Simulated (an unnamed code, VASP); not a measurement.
**Cu: VASP beside the unnamed code**

Contents of INCAR:

```
SYSTEM = Cu
PREC = Accurate
ENCUT = 520
EDIFF = 1E-6
ISMEAR = 0
SIGMA = 0.15
LREAL = .False.
LASPH = .True.
NELM = 60
ALGO = Fast
ISIF = 2
LWAVE = .False.
LCHARG = .False.
GGA = PS
NBANDS = 12
```

The input KPOINTS:

```
Automatic mesh
0
Gamma
  22 22 22
  0 0 0
```

The input POSCAR:

```
Cu
1.0
   -0.0831136094      2.0488885497      1.7816422171
    1.5143958845     -0.0831136094      1.7816422171
    1.4312822751      1.9657749402      0.0000000000
Cu
1
Direct
    0.0000000000      0.0000000000      0.0000000000
```

Input for the unnamed code:

```yaml
crystal:
  lattice:
    - [-0.0831136094, 2.0488885497, 1.7816422171]
    - [1.5143958845, -0.0831136094, 1.7816422171]
    - [1.4312822751, 1.9657749402, 0.0]
  atoms:
    - { symbol: Cu, position: [0.0, 0.0, 0.0] }
basis:
  ecutwfc: 520.0
kpoints:
  mp_grid: { grid: [22, 22, 22] }
hamiltonian:
  xc: pbesol
  pseudopotentials: { kind: paw, paw: { folder: soft_1 } }
scf:
  occupations: { method: gaussian, width: 0.15 }
output:
  forces: true
  stress: true
  eigenvalues: true
```

Change from the starting cell: engineering shear strain xy -0.0933, strain +e along x and -e along y -0.1500.

Alike in both runs: task single point; functional PBEsol; k mesh 22 × 22 × 22; occupations gaussian, width 0.15 eV; no spin polarisation.

```csv
,VASP,unnamed code
version,VASP 6.6.1,unnamed code
potentials or method,"VASP PAW PBE potentials, release 64 (Cu)","scalar-relativistic, plane waves, PAW"
plane-wave cutoff (eV),520,520
valence electrons in the cell,11,19
```

VASP gave:

* gap on the k mesh at the Fermi level (eV): none
* pressure (GPa): 9.4
* traceless stress, the component that is largest in VASP (GPa): -14.19

Q: Which values does the unnamed code return?

A: gap on the k mesh at the Fermi level (eV): none; pressure (GPa): 8.7; traceless stress, the component that is largest in VASP (GPa): -14.32.

VASP's potentials were made for PBE, not for PBEsol, and the unnamed code warns of the same on its side. A gap of «none» marks a metal or a gap that the smearing closes. VASP's potentials hold 11 valence electrons a cell and the unnamed code's 19, so a difference there can come from the potentials and not from the codes.

Run times:

|  | VASP | unnamed code |
| --- | --- | --- |
| wall time | not given | 67 s |
| run on | 1 core | 1 thread |
| processor | AMD EPYC 7R13 (Zen 3) | Arm Neoverse N1 |
| launch command | `mpirun -np 1 vasp_std > vasp.out` | `dft run input.yaml --threads 1 --pin off --max-ram 2048MiB --backend cpu --events-out ev --progress --plain --runs-dir out` |

Each run was timed once on a shared host, so it is rough. A run may also have computed things that aren't shown. The unnamed code was a development build. These times show the scale of the cost.
